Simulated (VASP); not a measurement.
BeS2: single point with PBE

BeS2:

```
CELL_PARAMETERS angstrom
4.65441 0.00000 0.00000
0.00000 4.65441 0.00000
0.00000 0.00000 5.23173
ATOMIC_POSITIONS crystal
Be 0.00000 0.00000 0.00000
Be 0.50000 0.50000 0.00000
S 0.83966 0.33966 0.22016
S 0.16034 0.66034 0.22016
S 0.33966 0.16034 0.77984
S 0.66034 0.83966 0.77984
```

- Program: VASP 6.6.1
- Task: single point
- Functional: PBE
- Potentials or basis: VASP PAW PBE potentials, release 64 (Be, S)
- Cutoff: 520 eV
- k mesh: 6 × 6 × 6
- Occupations: gaussian, width 0.02 eV
- Spin: no spin polarisation
- Dipole correction: no
- Further INCAR settings: ALGO = Normal; EDIFF = 1e-07; NBANDS = 23

| Quantity | Value |
| --- | --- |
| Pressure | 0.9 GPa |
| Largest force | 0.105 eV/Å |
| Band gap on the k mesh | 2.16 eV (least direct gap 2.39 eV) |

Forces in eV/Å, atoms in the order of the input:
```
Be   0.000  0.000  0.000
Be   0.000  0.000  0.000
S    0.074  0.074  0.010
S   -0.074 -0.074  0.010
S    0.074 -0.074 -0.010
S   -0.074  0.074 -0.010
```

Stress tensor (GPa, compression positive):
```
0.81 0.00 0.00
0.00 0.81 0.00
0.00 0.00 1.08
```

Levels at points of the mesh, in eV from the valence-band top:
| k point | band 10 | band 11 | band 12 | band 13 | band 14 | band 15 | band 16 | band 17 | band 18 | band 19 |
| --- | --- | --- | --- | --- | --- | --- | --- | --- | --- | --- |
| (0.00, 0.00, 0.00) | -3.10 | -2.10 | -1.41 | -0.67 | -0.67 | 2.91 | 2.91 | 4.12 | 6.11 | 6.17 |
| (0.50, 0.00, 0.00) | -3.15 | -2.06 | -2.06 | -0.10 | -0.10 | 2.36 | 2.36 | 5.51 | 5.51 | 6.85 |
| (0.50, 0.50, 0.00) | -2.55 | -0.79 | -0.79 | -0.50 | -0.50 | 3.39 | 3.39 | 5.28 | 5.28 | 7.31 |
| (0.00, 0.00, 0.50) | -2.51 | -2.42 | -2.27 | -0.63 | -0.63 | 2.64 | 2.64 | 4.67 | 6.22 | 6.82 |
| (0.50, 0.00, 0.50) | -2.61 | -2.23 | -2.23 | -0.34 | -0.34 | 2.97 | 2.97 | 5.91 | 5.91 | 6.87 |
| (0.50, 0.50, 0.50) | -2.04 | -0.49 | -0.49 | 0.00 | 0.00 | 3.34 | 3.34 | 6.18 | 6.18 | 6.63 |

It took 50 s on 1 thread of Intel(R) Xeon(R) Platinum 8488C (Sapphire Rapids), on a shared host, peak memory 0.25 GiB.

Caveat: this functional lacks dispersion, which binds layers or chains, so the pressure and a relaxed spacing across them are unreliable. A k mesh can miss the band edges.
